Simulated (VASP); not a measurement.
# Co (Fd-3m) in VASP: further runs

Co is run at these levels: PBE; tasks: single point, relaxation of cell and atoms.

Everything below comes from runs of VASP 6.6.1. Logs are shortened: lines on timing, memory, paths and dates and some standing lists are left out, and cuts for length are marked.

**1. The cell of the first run**

The structure is cubic, space group Fd-3m (No. 227). Conventional cell: a = 4.925 Å, b = 4.925 Å, c = 4.925 Å, α = 90.00°, β = 90.00°, γ = 90.00°. Within 2.8 Å of Co (site symmetry -43m) lie 4 Co at 2.13 Å.

**2. Single point, PBE**

File INCAR:

```
SYSTEM = Co
PREC = Accurate
ENCUT = 520
EDIFF = 1E-6
ISMEAR = -1
SIGMA = 0.1
LREAL = .FALSE.
LASPH = .TRUE.
NELM = 80
ALGO = Normal
ISIF = 2
LWAVE = .FALSE.
LCHARG = .TRUE.
GGA = PE
LELF = .TRUE.
LVHAR = .TRUE.
NBANDS = 16
```

File KPOINTS:

```
Automatic mesh
0
G
  12 12 12
  0 0 0
```

File POSCAR:

```
Co
1.0
    0.0000000000      2.4626286587      2.4626286587
    2.4626286587      0.0000000000      2.4626286587
    2.4626286587      2.4626286587      0.0000000000
Co
2
Direct
    0.1250000000      0.1250000000      0.1250000000
    0.8750000000      0.8750000000      0.8750000000
```

Potentials or basis: VASP PAW PBE potentials, release 64 (Co).

Run with:

```sh
$ cat potpaw_PBE.64/Co/POTCAR > POTCAR
$ mpirun -np 1 vasp_std > vasp.out
```

OUTCAR:

```text
SYSTEM = Co
   PREC = Accurate
   ENCUT = 520
   EDIFF = 1E-6
   ISMEAR = -1
   LREAL = .FALSE.
   LASPH = .TRUE.
   NELM = 80
   ISIF = 2
   GGA = PE

 ion  position               nearest neighbor table
   1  0.125  0.125  0.125-   2 2.13   2 2.13   2 2.13   2 2.13
   2  0.875  0.875  0.875-   1 2.13   1 2.13   1 2.13   1 2.13

  LATTYP: Found a face centered cubic cell.
 ALAT       =     4.9252573174

  Lattice vectors:

 A1 = (   0.0000000000,   2.4626286587,   2.4626286587)
 A2 = (   2.4626286587,   0.0000000000,   2.4626286587)
 A3 = (   2.4626286587,   2.4626286587,   0.0000000000)

Analysis of symmetry for initial positions (statically):
=====================================================================
 Subroutine PRICEL returns:
 Original cell was already a primitive cell.

 Routine SETGRP: Setting up the symmetry group for a
 face centered cubic supercell.

 Subroutine GETGRP returns: Found 48 space group operations
 (whereof 12 operations were pure point group operations)
 out of a pool of 48 trial point group operations.

The static configuration has the point symmetry D_3d.
 The point group associated with its full space group is O_h .

Analysis of symmetry for dynamics (positions and initial velocities):
=====================================================================
 Subroutine PRICEL returns:
 Original cell was already a primitive cell.

 Routine SETGRP: Setting up the symmetry group for a
 face centered cubic supercell.

 Subroutine GETGRP returns: Found 48 space group operations
 (whereof 12 operations were pure point group operations)
 out of a pool of 48 trial point group operations.

The dynamic configuration has the point symmetry D_3d.
 The point group associated with its full space group is O_h .

 Subroutine INISYM returns: Found 48 space group operations
 (whereof 12 operations are pure point group operations),
 and found     1 'primitive' translations

----------------------------------------------------------------------------------------

                                     Primitive cell

  volume of cell :      29.8694

  direct lattice vectors                    reciprocal lattice vectors
     0.000000000  2.462628659  2.462628659    -0.203035077  0.203035077  0.203035077
     2.462628659  0.000000000  2.462628659     0.203035077 -0.203035077  0.203035077
     2.462628659  2.462628659  0.000000000     0.203035077  0.203035077 -0.203035077

  length of vectors
     3.482682848  3.482682848  3.482682848     0.351667070  0.351667070  0.351667070

  position of ions in fractional coordinates (direct lattice)
     0.125000000  0.125000000  0.125000000
     0.875000000  0.875000000  0.875000000

  ion indices of the primitive-cell ions
   primitive index   ion index
                 1           1
                 2           2

----------------------------------------------------------------------------------------

 KPOINTS: Automatic mesh

Automatic generation of k-mesh.
 Grid dimensions read from file:
 generate k-points for:   12   12   12

 Generating k-lattice:

  Cartesian coordinates                     Fractional coordinates (reciprocal lattice)
    -0.016919590  0.016919590  0.016919590     0.083333333  0.000000000  0.000000000
     0.016919590 -0.016919590  0.016919590     0.000000000  0.083333333  0.000000000
     0.016919590  0.016919590 -0.016919590     0.000000000  0.000000000  0.083333333

  Length of vectors
     0.029305589  0.029305589  0.029305589

  Shift w.r.t. Gamma in fractional coordinates (k-lattice)
     0.000000000  0.000000000  0.000000000

 Subroutine IBZKPT returns following result:
 ===========================================

 Found     72 irreducible k-points:

 Following reciprocal coordinates:
            Coordinates               Weight
  0.000000  0.000000  0.000000      1.000000
  0.083333  0.000000  0.000000      8.000000
  0.166667  0.000000  0.000000      8.000000
  0.250000  0.000000  0.000000      8.000000
  0.333333  0.000000  0.000000      8.000000
  0.416667  0.000000  0.000000      8.000000
[... 16 lines left out ...]
  0.500000  0.166667  0.000000     24.000000
 -0.416667  0.166667  0.000000     24.000000
 [... further k-points ...]
   k-points           NKPTS =     72   k-points in BZ     NKDIM =     72   number of bands    NBANDS=     16
   number of dos      NEDOS =    301   number of ions     NIONS =      2
   total plane-waves  NPLWV =  21952
   dimension x,y,z NGX =    28 NGY =   28 NGZ =   28
   dimension x,y,z NGXF=    56 NGYF=   56 NGZF=   56
   ions per type =               2
   NGX,Y,Z   is equivalent  to a cutoff of  13.37, 13.37, 13.37 a.u.
   NGXF,Y,Z  is equivalent  to a cutoff of  26.73, 26.73, 26.73 a.u.
 SYSTEM =  Co
   PREC   = accura    normal or accurate (medium, high low for compatibility)
   ISTART =      0    job   : 0-new  1-cont  2-samecut
   ICHARG =      2    charge: 1-file 2-atom 10-const
   ISPIN  =      1    spin polarized calculation?
   LNONCOLLINEAR =      F non collinear calculations
   LSORBIT =      F    spin-orbit coupling
   LASPH  =      T    aspherical Exc in radial PAW
   ENCUT  =  520.0 eV  38.22 Ry    6.18 a.u.   6.48  6.48  6.48*2*pi/ulx,y,z
   NELM   =     80;   NELMIN=  2; NELMDL= -5     # of ELM steps
   EDIFF  = 0.1E-05   stopping-criterion for ELM
   LREAL  =      F    real-space projection
   EDIFFG = 0.1E-04   stopping-criterion for IOM
   NSW    =      0    number of steps for IOM
   IBRION =     -1    ionic relax: 0-MD 1-quasi-New 2-CG
   NFREE  =      0    steps in history (QN), initial steepest desc. (CG)
   ISIF   =      2    stress and relaxation
   ISYM   =      2    0-nonsym 1-usesym 2-fastsym
   POTIM  = 0.5000    time-step for ionic-motion
   TEBEG  =    0.0;   TEEND  =   0.0 temperature during run
   PSTRESS=    0.0 pullay stress
   NELECT =      18.0000    total number of electrons
   NUPDOWN=      -1.0000    fix difference up-down
   EMIN   =  10.00;   EMAX   =-10.00  energy-range for DOS
   EFERMI =   0.00;   METHOD = LEGACY
   ISMEAR =    -1;   SIGMA  =   0.10  broadening in eV -4-tet -1-fermi 0-gaus
   EFERMI_NEDOS =   21; number of points for ismear=-14 and -15
   IALGO  =     38    algorithm
   IMIX   =      4    mixing-type and parameters
     AMIX     =   0.40;   BMIX     =  1.00
     AMIX_MAG =   1.60;   BMIX_MAG =  1.00
  volume/ion in A,a.u.               =      14.93       100.78
  Fermi-wavevector in a.u.,A,eV,Ry     =   1.382792  2.613097 26.015872  1.912113
  Thomas-Fermi vector in A             =   2.507450
   LORBIT       =      0    0 simple, 1 ext, 2 COOP (PROOUT), +10 PAW based schemes
   GGA     = PE    functional components
   LHFCALC =     F    Hartree Fock is set to
   AEXX    =    0.0000 exact exchange contribution
   IVDW    =     0    specifies the selected vdW correction
   LEPSILON=     F    determine dielectric tensor
   LRPA    =     F    only Hartree local field effects (RPA)
 non-spin polarized calculation
  energy-cutoff  :      520.00
  volume of cell :       29.87
 maximum number of plane-waves:       821
 NGX is ok and might be reduce to    28
   NGX = 13   NGY = 13   NGZ = 13

 number of electron      17.9999993 magnetization

 Free energy of the ion-electron system (eV)
  ---------------------------------------------------
  ext. energy  EPLUGINS =         0.00000000
  ---------------------------------------------------
  free energy    TOTEN  =       -11.46418335 eV

  energy without entropy =      -11.32026921  energy(sigma->0) =      -11.39222628

 E-fermi :   6.2749     XC(G=0): -11.3285

 val. band max:        6.2700061545   @ k =   0.3333   0.1667   0.0833
 cond. band min:       6.2837880479   @ k =   0.5000   0.2500   0.0000
 fundamental gap:      0.0137818934
 Fermi energy:         6.2749143250

 k-point     1 :       0.0000    0.0000    0.0000
  band No.  band energies     occupation
      1      -0.5737      2.00000
      2       3.2901      2.00000
      3       3.2901      2.00000
      4       3.4449      2.00000
      5       3.4449      2.00000
      6       3.4449      2.00000
[... 8 lines left out ...]
     15      19.8307      0.00000
     16      19.8307      0.00000

 k-point     2 :       0.0833    0.0000    0.0000
  band No.  band energies     occupation
      1      -0.4369      2.00000
      2       3.2051      2.00000
      3       3.2051      2.00000
      4       3.4519      2.00000
      5       3.5618      2.00000
      6       3.5618      2.00000
[... 8 lines left out ...]
     15      20.6092      0.00000
     16      20.8622      0.00000

 k-point     3 :       0.1667    0.0000    0.0000
  band No.  band energies     occupation
      1      -0.0350      2.00000
      2       3.1261      2.00000
      3       3.1261      2.00000
      4       3.4796      2.00000
      5       3.7138      2.00000
      6       3.7138      2.00000
[... 8 lines left out ...]
     15      20.1390      0.00000
     16      21.8178      0.00000

 k-point     4 :       0.2500    0.0000    0.0000
  band No.  band energies     occupation
      1       0.6010      2.00000
      2       3.1110      2.00000
      3       3.1110      2.00000
      4       3.5397      2.00000
      5       3.7868      2.00000
      6       3.7868      2.00000
[... 8 lines left out ...]
     15      19.6020      0.00000
     16      21.2216      0.00000
[... 324 lines left out ...]
 k-point    22 :       0.4167    0.1667    0.0000
  band No.  band energies     occupation
      1       2.0516      2.00000
      2       2.7942      2.00000
      3       3.4762      2.00000
      4       3.5010      2.00000
      5       3.7131      2.00000
      6       4.0320      2.00000
[... 8 lines left out ...]
     15      17.5045      0.00000
     16      21.8766      0.00000

 k-point    23 :       0.5000    0.1667    0.0000
  band No.  band energies     occupation
      1       2.6824      2.00000
      2       2.8222      2.00000
      3       3.3702      2.00000
      4       3.4223      2.00000
      5       3.7978      2.00000
      6       3.9580      2.00000
[... 8 lines left out ...]
     15      17.5474      0.00000
     16      22.2732      0.00000

 k-point    24 :      -0.4167    0.1667    0.0000
  band No.  band energies     occupation
      1       2.6878      2.00000
      2       3.0597      2.00000
      3       3.2108      2.00000
      4       3.3713      2.00000
      5       3.8415      2.00000
      6       3.9409      2.00000
[... 8 lines left out ...]
     15      17.7588      0.00000
     16      21.7810      0.00000

 [... further k-points ...]
[... 5 lines left out ...]
  --------------------------------------------------------------------------------------
  -------------------------------------------------------------------------------------
  Total       -0.1821392     -0.1821392     -0.1821392      0.0000000      0.0000000      0.0000000
  in kB       -9.7698332     -9.7698332     -9.7698332      0.0000000      0.0000000      0.0000000
  external PRESSURE =      -9.7698332 kB  Pullay stress =       0.0000000 kB

 VOLUME and BASIS-vectors are now :
 -----------------------------------------------------------------------------
  energy-cutoff  :      520.00
  volume of cell :       29.87
      direct lattice vectors                 reciprocal lattice vectors
     0.000000000  2.462628659  2.462628659    -0.203035077  0.203035077  0.203035077
     2.462628659  0.000000000  2.462628659     0.203035077 -0.203035077  0.203035077
     2.462628659  2.462628659  0.000000000     0.203035077  0.203035077 -0.203035077

 POSITION                                       TOTAL-FORCE (eV/Angst)
 -----------------------------------------------------------------------------------
      0.61566      0.61566      0.61566         0.000000      0.000000      0.000000
      4.30960      4.30960      4.30960        -0.000000     -0.000000     -0.000000
 -----------------------------------------------------------------------------------
    total drift:                                0.000000      0.000000     -0.000000

  FREE ENERGIE OF THE ION-ELECTRON SYSTEM (eV)
  ---------------------------------------------------
  free  energy   TOTEN  =       -11.4641833500 eV

  energy  without entropy=      -11.3202692130  energy(sigma->0) =      -11.39222628
```

It took 26 s on 1 thread of Intel Xeon 6975P-C, shared host; peak memory 0.17 GiB.

What came out:

* Free energy: -11.4642 eV
* Pressure: -1.0 GPa
* Band gap on the k mesh: zero (band 9 reaches 6.75 eV, above the bottom of band 10 at 6.02 eV)

Caveat: the run has no spin polarisation. Spin polarisation is off, so any magnetic state and its effect on volume and gap are missing.

(Part 1 of 3 ends here.)
